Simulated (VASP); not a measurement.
Write the native input for VASP 6.6.1 that does the following.

| Property | Result |
| --- | --- |
| Task | relaxation of cell and atoms |
| Functional | PBEsol |
| Potentials or basis | VASP PAW PBE potentials, release 64 (H_h) |
| Cutoff | 1230 eV |
| k mesh | 18 × 18 × 18 |
| Occupations | fermi-dirac, width 0.05 eV |
| Spin | no spin polarisation |
| Dipole correction | no |
| Further INCAR settings | ALGO = Normal; EDIFF = 1e-07; IBRION = 2; EDIFFG = -0.002; NSW = 100; ISIF = 3 |

The structure of H lies in POSCAR:

```
H
1.0
   -1.6915344700      1.6915344700      2.0584739900
    1.6915344700     -1.6915344700      2.0584739900
    1.6915344700      1.6915344700     -2.0584739900
H
2
Direct
    0.9098622900      0.9098622900      0.0000000000
    0.0901377100      0.0901377100      0.0000000000
```

The input as run:

INCAR

```
SYSTEM = H
  ALGO = Normal
  EDIFF = 1E-7
  EDIFFG = -0.002
  ENCUT = 1230
  GGA = PS
  GGA_COMPAT = .False.
  IBRION = 2
  ISIF = 3
  ISMEAR = -1
  LASPH = .True.
  LCHARG = .False.
  LREAL = .False.
  LWAVE = .False.
  NELM = 120
  NELMIN = 4
  NSW = 100
  PREC = Accurate
  SIGMA = 0.05
```

KPOINTS

```
k-points
0
Gamma
  18 18 18
  0 0 0
```

Potentials or basis: VASP PAW PBE potentials, release 64 (H_h).

Launch:

```bash
$ cat potpaw_PBE.64/H_h/POTCAR > POTCAR
$ mpirun -np 1 vasp_std > vasp.out
```

Results of the run:

```yaml
Relaxed_volume: 13.51 Å³/atom
Relaxed_cell: a = 3.309 Å, b = 3.309 Å, c = 3.309 Å, α = 115.74°, β = 115.74°, γ = 97.56°
Space_group_after_relaxing_to_0.1_Å: I4/mmm (No. 139)
Energy_gained_by_relaxing: 3.2 meV/atom
Ionic_steps: 27
Pressure_after_relaxing: 0.0 GPa
Band_gap_on_the_k_mesh: 8.86 eV (least direct gap 9.51 eV)
```

Caveat: this functional lacks dispersion, which holds the molecules together, so the pressure and a relaxed volume are unreliable; the PAW data sets were made with another functional, which shifts forces and pressure a little.

It took 29 min on 1 thread of Intel(R) Xeon(R) Platinum 8488C (Sapphire Rapids), on a shared host, peak memory 0.33 GiB.
